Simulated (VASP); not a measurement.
# V (Im-3m) in VASP: single point with PBE

Aim: the single point of V with PBE.

Everything below comes from runs of VASP 6.6.1. Logs are shortened: lines on timing, memory, paths and dates and some standing lists are left out, and cuts for length are marked.

## Step 1: The cell of the first run

It takes space group Im-3m (No. 229, cubic). The conventional cell has a = 3.008 Å, b = 3.008 Å, c = 3.008 Å, α = 90.00°, β = 90.00°, γ = 90.00°. V (site symmetry m-3m) has 14 V at 2.61 to 3.01 Å within 3.4 Å.

## Step 2: Single point, PBE

File POSCAR:

```
V
1.0
   -1.5040640000      1.5040640000      1.5040640000
    1.5040640000     -1.5040640000      1.5040640000
    1.5040640000      1.5040640000     -1.5040640000
V
1
Direct
    0.0000000000      0.0000000000      0.0000000000
```

File INCAR.step1:

```
ALGO = Normal
EDIFF = 1E-6
ENCUT = 400
GGA = PE
GGA_COMPAT = F
ISIF = 2
ISMEAR = -1
LASPH = T
LCHARG = T
LMAXMIX = 4
LORBIT = 11
LREAL = F
LWAVE = F
NBANDS = 12
NEDOS = 2001
NELM = 120
PREC = Accurate
SIGMA = 0.1
```

File KPOINTS.step1:

```
k-points
0
Gamma
  16 16 16
```

File INCAR.step2:

```
ALGO = Normal
EDIFF = 1E-6
ENCUT = 400
GGA = PE
GGA_COMPAT = F
ICHARG = 11
ISIF = 2
ISMEAR = -5
LASPH = T
LCHARG = F
LMAXMIX = 4
LORBIT = 10
LREAL = F
LWAVE = F
NBANDS = 12
NEDOS = 1001
NELM = 120
PREC = Accurate
SIGMA = 0.1
```

File KPOINTS.step2:

```
k-points
0
Gamma
  24 24 24
```

Potentials or basis: VASP PAW PBE potentials, release 64 (V_sv).

The run is started by

```sh
> cat potpaw_PBE.64/V_sv/POTCAR > POTCAR
> cp INCAR.step1 INCAR
> cp KPOINTS.step1 KPOINTS
> mpirun -np 1 vasp_std > vasp.out
> cp INCAR.step2 INCAR
> cp KPOINTS.step2 KPOINTS
> mpirun -np 1 vasp_std > vasp.out
```

OUTCAR:

```text
EDIFF = 1E-6
   ENCUT = 400
   GGA = PE
   ICHARG = 11
   ISIF = 2
   ISMEAR = -5
   LASPH = T
   LORBIT = 10
   LREAL = F
   NELM = 120
   PREC = Accurate

 ion  position               nearest neighbor table
   1  0.000  0.000  0.000-

  LATTYP: Found a body centered cubic cell.
 ALAT       =     3.0081280000

  Lattice vectors:

 A1 = (  -1.5040640000,   1.5040640000,   1.5040640000)
 A2 = (   1.5040640000,  -1.5040640000,   1.5040640000)
 A3 = (   1.5040640000,   1.5040640000,  -1.5040640000)

Analysis of symmetry for initial positions (statically):
=====================================================================
 Subroutine PRICEL returns:
 Original cell was already a primitive cell.

 Routine SETGRP: Setting up the symmetry group for a
 body centered cubic supercell.

 Subroutine GETGRP returns: Found 48 space group operations
 (whereof 48 operations were pure point group operations)
 out of a pool of 48 trial point group operations.

The static configuration has the point symmetry O_h .

Analysis of symmetry for dynamics (positions and initial velocities):
=====================================================================
 Subroutine PRICEL returns:
 Original cell was already a primitive cell.

 Routine SETGRP: Setting up the symmetry group for a
 body centered cubic supercell.

 Subroutine GETGRP returns: Found 48 space group operations
 (whereof 48 operations were pure point group operations)
 out of a pool of 48 trial point group operations.

The dynamic configuration has the point symmetry O_h .

 Subroutine INISYM returns: Found 48 space group operations
 (whereof 48 operations are pure point group operations),
 and found     1 'primitive' translations

----------------------------------------------------------------------------------------

                                     Primitive cell

  volume of cell :      13.6100

  direct lattice vectors                    reciprocal lattice vectors
    -1.504064000  1.504064000  1.504064000     0.000000000  0.332432662  0.332432662
     1.504064000 -1.504064000  1.504064000     0.332432662  0.000000000  0.332432662
     1.504064000  1.504064000 -1.504064000     0.332432662  0.332432662  0.000000000

  length of vectors
     2.605115266  2.605115266  2.605115266     0.470130780  0.470130780  0.470130780

  position of ions in fractional coordinates (direct lattice)
     0.000000000  0.000000000  0.000000000

  ion indices of the primitive-cell ions
   primitive index   ion index
                 1           1

----------------------------------------------------------------------------------------

 KPOINTS: k-points

Automatic generation of k-mesh.
 Grid dimensions read from file:
 generate k-points for:   24   24   24

 Generating k-lattice:

  Cartesian coordinates                     Fractional coordinates (reciprocal lattice)
     0.000000000  0.013851361  0.013851361     0.041666667  0.000000000  0.000000000
     0.013851361  0.000000000  0.013851361     0.000000000  0.041666667  0.000000000
     0.013851361  0.013851361  0.000000000     0.000000000  0.000000000  0.041666667

  Length of vectors
     0.019588782  0.019588782  0.019588782

  Shift w.r.t. Gamma in fractional coordinates (k-lattice)
     0.000000000  0.000000000  0.000000000

 TETIRR: Found  16469 inequivalent tetrahedra from    82944

 Subroutine IBZKPT returns following result:
 ===========================================

 Found    413 irreducible k-points:

 Following reciprocal coordinates:
            Coordinates               Weight
  0.000000  0.000000  0.000000      1.000000
  0.041667  0.000000  0.000000     12.000000
  0.083333  0.000000  0.000000     12.000000
  0.125000  0.000000  0.000000     12.000000
  0.166667  0.000000  0.000000     12.000000
  0.208333  0.000000  0.000000     12.000000
[... 16 lines left out ...]
  0.416667  0.041667 -0.000000     48.000000
  0.458333  0.041667  0.000000     48.000000
 [... further k-points ...]
   k-points           NKPTS =    413   k-points in BZ     NKDIM =    413   number of bands    NBANDS=     12
   number of dos      NEDOS =   1001   number of ions     NIONS =      1
   total plane-waves  NPLWV =   5832
   dimension x,y,z NGX =    18 NGY =   18 NGZ =   18
   dimension x,y,z NGXF=    36 NGYF=   36 NGZF=   36
   ions per type =               1
   NGX,Y,Z   is equivalent  to a cutoff of  11.49, 11.49, 11.49 a.u.
   NGXF,Y,Z  is equivalent  to a cutoff of  22.97, 22.97, 22.97 a.u.
 SYSTEM =  unknown system
   PREC   = accura    normal or accurate (medium, high low for compatibility)
   ISTART =      0    job   : 0-new  1-cont  2-samecut
   ICHARG =     11    charge: 1-file 2-atom 10-const
   ISPIN  =      1    spin polarized calculation?
   LNONCOLLINEAR =      F non collinear calculations
   LSORBIT =      F    spin-orbit coupling
   LASPH  =      T    aspherical Exc in radial PAW
   ENCUT  =  400.0 eV  29.40 Ry    5.42 a.u.   4.25  4.25  4.25*2*pi/ulx,y,z
   NELM   =    120;   NELMIN=  2; NELMDL=  0     # of ELM steps
   EDIFF  = 0.1E-05   stopping-criterion for ELM
   LREAL  =      F    real-space projection
   EDIFFG = 0.1E-04   stopping-criterion for IOM
   NSW    =      0    number of steps for IOM
   IBRION =     -1    ionic relax: 0-MD 1-quasi-New 2-CG
   NFREE  =      0    steps in history (QN), initial steepest desc. (CG)
   ISIF   =      2    stress and relaxation
   ISYM   =      2    0-nonsym 1-usesym 2-fastsym
   POTIM  = 0.5000    time-step for ionic-motion
   TEBEG  =    0.0;   TEEND  =   0.0 temperature during run
   PSTRESS=    0.0 pullay stress
   NELECT =      13.0000    total number of electrons
   NUPDOWN=      -1.0000    fix difference up-down
   EMIN   =  10.00;   EMAX   =-10.00  energy-range for DOS
   EFERMI =   0.00;   METHOD = LEGACY
   ISMEAR =    -5;   SIGMA  =   0.10  broadening in eV -4-tet -1-fermi 0-gaus
   EFERMI_NEDOS =   21; number of points for ismear=-14 and -15
   IALGO  =     38    algorithm
   IMIX   =      4    mixing-type and parameters
     AMIX     =   0.40;   BMIX     =  1.00
     AMIX_MAG =   1.60;   BMIX_MAG =  1.00
  volume/ion in A,a.u.               =      13.61        91.84
  Fermi-wavevector in a.u.,A,eV,Ry     =   1.612265  3.046738 35.366942  2.599397
  Thomas-Fermi vector in A             =   2.707522
   LORBIT       =     10    0 simple, 1 ext, 2 COOP (PROOUT), +10 PAW based schemes
   GGA     = PE    functional components
   LHFCALC =     F    Hartree Fock is set to
   AEXX    =    0.0000 exact exchange contribution
   IVDW    =     0    specifies the selected vdW correction
   LEPSILON=     F    determine dielectric tensor
   LRPA    =     F    only Hartree local field effects (RPA)
 non-spin polarized calculation
 Fermi weights with tetrahedron method with Bloechl corrections
  energy-cutoff  :      400.00
  volume of cell :       13.61
 maximum number of plane-waves:       256
 NGX is ok and might be reduce to    18

 number of electron      12.9999986 magnetization

 Free energy of the ion-electron system (eV)
  ---------------------------------------------------
  ext. energy  EPLUGINS =         0.00000000
  ---------------------------------------------------
  free energy    TOTEN  =        -8.98941250 eV

  energy without entropy =       -8.98941250  energy(sigma->0) =       -8.98941250

 E-fermi :   9.5760     XC(G=0): -12.8487

 val. band max:        9.5909098423   @ k =  -0.3750   0.5000   0.0417
 cond. band min:       9.5844554835   @ k =  -0.2083   0.2500   0.0417
 fundamental gap:     -0.0064543588
 Fermi energy:         9.5760355156

 k-point     1 :       0.0000    0.0000    0.0000
  band No.  band energies     occupation
      1     -54.1401      2.00000
      2     -27.4643      2.00000
      3     -27.4643      2.00000
      4     -27.4643      2.00000
      5       3.0140      2.00000
      6       9.9930      0.00000
      7       9.9930      0.00000
      8       9.9930      0.00000
      9      11.9776      0.00000
     10      11.9776      0.00000
     11      29.9852      0.00000
     12      29.9852      0.00000

 k-point     2 :       0.0417    0.0000    0.0000
  band No.  band energies     occupation
      1     -54.1365      2.00000
      2     -27.4791      2.00000
      3     -27.4686      2.00000
      4     -27.4638      2.00000
      5       3.0839      2.00000
      6       9.9636      0.00000
      7       9.9878      0.00000
      8      10.0430      0.00000
      9      11.9424      0.00000
     10      11.9796      0.00000
     11      29.8596      0.00000
     12      29.9846      0.00000

 k-point     3 :       0.0833    0.0000    0.0000
  band No.  band energies     occupation
      1     -54.1271      2.00000
      2     -27.5244      2.00000
      3     -27.4824      2.00000
      4     -27.4641      2.00000
      5       3.2904      2.00000
      6       9.8772      0.00000
      7       9.9651      0.00000
      8      10.1896      0.00000
      9      11.8501      0.00000
     10      11.9858      0.00000
     11      29.4731      0.00000
     12      29.9226      0.00000
[... 286 lines left out ...]
 k-point    23 :       0.4167    0.0417   -0.0000
  band No.  band energies     occupation
      1     -53.9570      2.00000
      2     -28.2991      2.00000
      3     -27.7308      2.00000
      4     -27.4769      2.00000
      5       6.4749      2.00000
      6       8.5323      2.00000
      7      10.6596      0.00000
      8      11.9609      0.00000
      9      12.3750      0.00000
     10      13.5600      0.00000
     11      20.2027      0.00000
     12      25.5339      0.00000

 k-point    24 :       0.4583    0.0417    0.0000
  band No.  band energies     occupation
      1     -53.9506      2.00000
      2     -28.3268      2.00000
      3     -27.7403      2.00000
      4     -27.4773      2.00000
      5       6.4858      2.00000
      6       8.4876      2.00000
      7      10.9591      0.00000
      8      11.9652      0.00000
      9      12.4226      0.00000
     10      13.7345      0.00000
     11      19.6831      0.00000
     12      25.3643      0.00000

 [... further k-points ...]
[... 5 lines left out ...]
  --------------------------------------------------------------------------------------
  -------------------------------------------------------------------------------------
  Total       -0.3926679     -0.3926679     -0.3926679      0.0000000      0.0000000      0.0000000
  in kB      -46.2250141    -46.2250141    -46.2250141      0.0000000      0.0000000      0.0000000
  external PRESSURE =     -46.2250141 kB  Pullay stress =       0.0000000 kB

 VOLUME and BASIS-vectors are now :
 -----------------------------------------------------------------------------
  energy-cutoff  :      400.00
  volume of cell :       13.61
      direct lattice vectors                 reciprocal lattice vectors
    -1.504064000  1.504064000  1.504064000     0.000000000  0.332432662  0.332432662
     1.504064000 -1.504064000  1.504064000     0.332432662  0.000000000  0.332432662
     1.504064000  1.504064000 -1.504064000     0.332432662  0.332432662  0.000000000

 POSITION                                       TOTAL-FORCE (eV/Angst)
 -----------------------------------------------------------------------------------
      0.00000      0.00000      0.00000         0.000000     -0.000000      0.000000
 -----------------------------------------------------------------------------------
    total drift:                                0.000000     -0.000000     -0.000000

  FREE ENERGIE OF THE ION-ELECTRON SYSTEM (eV)
  ---------------------------------------------------
  free  energy   TOTEN  =        -8.9894124954 eV

  energy  without entropy=       -8.9894124954  energy(sigma->0) =       -8.98941250

 total charge

# of ion       s       p       d       tot
------------------------------------------
    1        2.339   6.220   3.074  11.633
```

Wall time 45 s (1 thread of Intel Xeon 8481C, shared host); peak memory 0.18 GiB.

Results:

```
Valence electrons inside the program's atomic spheres : V 11.63
```

Levels at points of the mesh, in eV from the Fermi level:
| k point | band 3 | band 4 | band 5 | band 6 | band 7 | band 8 | band 9 | band 10 | band 11 | band 12 |
| --- | --- | --- | --- | --- | --- | --- | --- | --- | --- | --- |
| (0.00, 0.00, 0.00) | -37.04 | -37.04 | -6.56 | 0.42 | 0.42 | 0.42 | 2.40 | 2.40 | 20.41 | 20.41 |
| (0.50, 0.00, 0.00) | -37.31 | -37.05 | -3.13 | -1.10 | 1.61 | 2.40 | 2.75 | 4.07 | 10.05 | 15.82 |
| (0.50, 0.50, 0.50) | -37.64 | -37.64 | -2.94 | -2.94 | 3.68 | 3.68 | 3.68 | 10.11 | 10.11 | 10.11 |
